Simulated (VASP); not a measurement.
Here is a VASP 6.6.1 calculation.

File INCAR:

```
SYSTEM = BaSbPbF
PREC = Accurate ; ENCUT = 600
EDIFF = 1E-6 ; ISMEAR = -1
SIGMA = 0.1 ; LREAL = .FALSE.
LASPH = .TRUE. ; NELM = 120
ALGO = Normal ; ISIF = 2
LWAVE = .FALSE. ; LCHARG = .FALSE.
GGA = PE ; NBANDS = 46
GGA_COMPAT = .FALSE.
```

The input KPOINTS:

```
Automatic mesh
0
G
  7 7 4
  0 0 0
```

The input POSCAR:

```
BaSbPbF
1.0
    4.6254040000      0.0000000000      0.0000000000
    0.0000000000      4.6254040000      0.0000000000
    0.0000000000      0.0000000000      9.8382770000
Ba Pb Sb F
2 2 2 2
Direct
    0.2500000000      0.2500000000      0.3586500000
    0.7500000000      0.7500000000      0.6413500000
    0.2500000000      0.7500000000      0.0000000000
    0.7500000000      0.2500000000      0.0000000000
    0.2500000000      0.2500000000      0.8148600000
    0.7500000000      0.7500000000      0.1851400000
    0.2500000000      0.7500000000      0.5000000000
    0.7500000000      0.2500000000      0.5000000000
```

Potentials or basis: VASP PAW PBE potentials, release 64 (Ba_sv, Pb_d, Sb, F).

Run with:

```sh
$ cat potpaw_PBE.64/Ba_sv/POTCAR potpaw_PBE.64/Pb_d/POTCAR potpaw_PBE.64/Sb/POTCAR potpaw_PBE.64/F/POTCAR > POTCAR
$ mpirun -np 1 vasp_std > vasp.out
```

Task: Predict the pressure.

Result: 10.6 GPa.

Task: Estimate the largest force.

Result: 2.258 eV/Å.

Stress tensor (GPa, compression positive):
```
11.13  0.00  0.00
 0.00 11.13  0.00
 0.00  0.00  9.46
```

Caveat: the cell stands under pressure; forces of over 1 eV/Å act on the atoms, so gaps and moduli don't describe the material at rest.

Run time: the PBE single point behind this (8 atoms in its input) needed 7.7 min of wall time on one MPI rank of Intel Xeon (Emerald Rapids). The host was shared with other jobs, which can slow a run.
